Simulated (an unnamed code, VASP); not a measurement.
**Li2YCrC6N6 in VASP and in the unnamed code**

The input INCAR:

```
SYSTEM = Li2YCrC6N6
ALGO = Normal
EDIFF = 1E-6
ENCUT = 520
GGA = PE
ISIF = 2
ISMEAR = 0
ISPIN = 2
LASPH = .TRUE.
LCHARG = .TRUE.
LELF = .TRUE.
LMAXMIX = 4
LORBIT = 11
LREAL = Auto
LVHAR = .TRUE.
LWAVE = .FALSE.
MAGMOM = 0 0 0 3 0 0 0 0 0 0 0 0 0 0 0 0
NBANDS = 60
NELM = 150
PREC = Accurate
SIGMA = 0.1
```

The input KPOINTS:

```
k-points
0
G
  4 4 4
  0 0 0
```

File POSCAR:

```
Li2YCrC6N6
1.0
    0.0000000000      5.3060000000      5.3060000000
    5.3060000000      0.0000000000      5.3060000000
    5.3060000000      5.3060000000      0.0000000000
Li Y Cr C N
2 1 1 6 6
Direct
    0.2500000000      0.2500000000      0.2500000000
    0.7500000000      0.7500000000      0.7500000000
    0.0000000000      0.0000000000      0.0000000000
    0.5000000000      0.5000000000      0.5000000000
    0.8015454200      0.1984545800      0.1984545800
    0.1984545800      0.8015454200      0.1984545800
    0.1984545800      0.1984545800      0.8015454200
    0.1984545800      0.8015454200      0.8015454200
    0.8015454200      0.1984545800      0.8015454200
    0.8015454200      0.8015454200      0.1984545800
    0.6912928800      0.3087071200      0.3087071200
    0.3087071200      0.6912928800      0.3087071200
    0.3087071200      0.3087071200      0.6912928800
    0.3087071200      0.6912928800      0.6912928800
    0.6912928800      0.3087071200      0.6912928800
    0.6912928800      0.6912928800      0.3087071200
```

Input for the unnamed code:

```yaml
crystal:
  lattice:
    - [0.0, 5.306, 5.306]
    - [5.306, 0.0, 5.306]
    - [5.306, 5.306, 0.0]
  atoms:
    - { symbol: Li, position: [0.25, 0.25, 0.25] }
    - { symbol: Li, position: [0.75, 0.75, 0.75] }
    - { symbol: "Y", position: [0.0, 0.0, 0.0] }
    - { symbol: Cr, position: [0.5, 0.5, 0.5], spin: 3.0 }
    - { symbol: C, position: [0.80154542, 0.19845458, 0.19845458] }
    - { symbol: C, position: [0.19845458, 0.80154542, 0.19845458] }
    - { symbol: C, position: [0.19845458, 0.19845458, 0.80154542] }
    - { symbol: C, position: [0.19845458, 0.80154542, 0.80154542] }
    - { symbol: C, position: [0.80154542, 0.19845458, 0.80154542] }
    - { symbol: C, position: [0.80154542, 0.80154542, 0.19845458] }
    - { symbol: "N", position: [0.69129288, 0.30870712, 0.30870712] }
    - { symbol: "N", position: [0.30870712, 0.69129288, 0.30870712] }
    - { symbol: "N", position: [0.30870712, 0.30870712, 0.69129288] }
    - { symbol: "N", position: [0.30870712, 0.69129288, 0.69129288] }
    - { symbol: "N", position: [0.69129288, 0.30870712, 0.69129288] }
    - { symbol: "N", position: [0.69129288, 0.69129288, 0.30870712] }
basis:
  ecutwfc: 420
kpoints:
  mp_grid: { grid: [4, 4, 4] }
hamiltonian:
  xc: pbe
scf:
  occupations: { method: gaussian, width: 0.1 }
  lower_state_search: "off"
output:
  forces: true
  stress: true
  eigenvalues: true
  populations: true
magnetization:
  spin_polarized: true
```

Alike in both runs: task single point; functional PBE; k mesh 4 × 4 × 4; occupations gaussian, width 0.1 eV; collinear spin.

|  | VASP | unnamed code |
| --- | --- | --- |
| version | VASP 6.6.1 | unnamed code |
| potentials or method | VASP PAW PBE potentials, release 64 (Li_sv, Y_sv, Cr_pv, C, N) | scalar-relativistic, plane waves, PAW |
| plane-wave cutoff (eV) | 520 | 420 |
| valence electrons in the cell | 83 | 85 |

```csv
,VASP,unnamed code,unnamed code less VASP
gap on the k mesh at the Fermi level (eV),none,none,-
rms of the force components (eV/Å),1.601,1.642,+0.0416
net moment per atom (μB),0.06,0.06,0.000
size of the moment on the site where the two differ most (μB),1.46,1.25,-0.209
```

Site moments also hang on the region over which each program counts them. Atom by atom the forces differ by 0.195 eV/Å (rms over components). A gap of «none» marks a metal or a gap that the smearing closes. With one functional, cell and mesh, what is left measures potentials, basis and numerics. VASP's potentials hold 83 valence electrons a cell and the unnamed code's 85, so a difference there can come from the potentials and not from the codes.

Noted on VASP's run: the cutoff is under 1.25 times that of the potentials, so the pressure is a little rough.

Run times:

|  | VASP | unnamed code |
| --- | --- | --- |
| wall time | not given | 44 s |
| run on | 1 core | 1 thread |
| processor | Intel Xeon Platinum 8559C (Emerald Rapids) | Intel Xeon Platinum 8259CL (Skylake/Cascade Lake) |
| launch command | `mpirun -np 1 vasp_std > vasp.out` | `dft run input.yaml --threads 1 --pin off --max-ram 2560MiB --backend cpu --events-out ev --progress --plain --runs-dir out` |

Each time is that of a single run on a shared host, so it is rough. A run may also have computed things that aren't shown. The unnamed code was a development build.
